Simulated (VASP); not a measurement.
Here is a VASP 6.6.1 calculation.

File INCAR:

```
  PREC = Accurate
  ENCUT = 520
  EDIFF = 1E-6
  ISMEAR = -1
  SIGMA = 0.1
  LREAL = False
  LASPH = True
  NELM = 100
  ALGO = Normal
  ISIF = 2
  LWAVE = False
  LCHARG = True
  GGA = PE
  LELF = True
  LVHAR = True
  NBANDS = 22
```

File KPOINTS:

```
regular mesh
0
Gamma
  9 9 13
```

POSCAR

```
Ni
1.0
    3.9938654276      0.0000000000      0.0000000000
   -1.9969327138      3.4587889196      0.0000000000
    0.0000000000      0.0000000000      2.4027503927
Ni
3
Direct
    0.0000000000      1.0000000000      1.0000000000
    0.3333333333      0.6666666667      0.5000000000
    0.6666666667      0.3333333333      0.5000000000
```

Potentials or basis: VASP PAW PBE potentials, release 64 (Ni).

The run is started by

```sh
$ cat potpaw_PBE.64/Ni/POTCAR > POTCAR
$ mpirun -np 1 vasp_std > vasp.out
```

(1) Estimate the band gap on the k mesh.

(2) What does it give for the pressure?

## Answers

(1) zero (bands 15 and 16 overlap by 0.55 eV).

(2) 0.0 GPa.

Caveat: the run has no spin polarisation.

The PBE single point behind this (3 atoms in its input) took 24 s (wall time) on one MPI rank of AMD EPYC 9R45 (Zen 5). The host was shared, so the time is rough.
